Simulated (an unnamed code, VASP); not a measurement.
## Hf3F in VASP and in the unnamed code

```
CELL_PARAMETERS angstrom
0.00000 3.41820 3.41820
3.41820 0.00000 3.41820
3.41820 3.41820 0.00000
ATOMIC_POSITIONS crystal
Hf 0.25000 0.25000 0.25000
Hf 0.75000 0.75000 0.75000
Hf 0.50000 0.50000 0.50000
F 0.00000 0.00000 0.00000
```

Change from the starting cell: species swapped into the Li3Cd type (Fm-3m, No. 225).

Alike in both runs: functional PBE; k mesh 4 × 4 × 4; occupations gaussian, width 0.1 eV; no spin polarisation.

The unnamed code relaxed the structure, and its values are those at the end. VASP's run is a single point on that final structure, the one shown.

```csv
,VASP,unnamed code
version,VASP 6.6.1,unnamed code
potentials or method,"VASP PAW PBE potentials, release 64 (Hf_pv, F)","scalar-relativistic, plane waves, PAW"
plane-wave cutoff (eV),520,420
valence electrons in the cell,37,85
```

|  | VASP | unnamed code | unnamed code less VASP |
| --- | --- | --- | --- |
| gap on the k mesh at the Fermi level (eV) | none | none | - |
| pressure (GPa) | -0.6 | -0.2 | +0.42 |

A gap of «none» marks a metal or a gap that the smearing closes. With one functional, cell and mesh, what is left measures potentials, basis and numerics. VASP's potentials hold 37 valence electrons a cell and the unnamed code's 85, so a difference there can come from the potentials and not from the codes.

The k mesh is coarse, so the values compare programs but aren't converged. Spin-orbit coupling is off throughout.

How long it took:

|  | VASP | unnamed code |
| --- | --- | --- |
| wall time | not given | 10 s |
| run on | 1 core | 1 thread |
| processor | AMD EPYC 9R45 (Zen 5) | AMD EPYC 7B13 (Zen 3) |
| launch command | `mpirun -np 1 vasp_std > vasp.out` | `dft run input.yaml --threads 1 --pin off --max-ram 2560MiB --backend cpu --events-out ev --progress --plain --runs-dir out` |

Each time is that of a single run on a shared host, so it is rough. The unnamed code's time covers its whole relaxation, of 5 steps. The unnamed code was a development build.
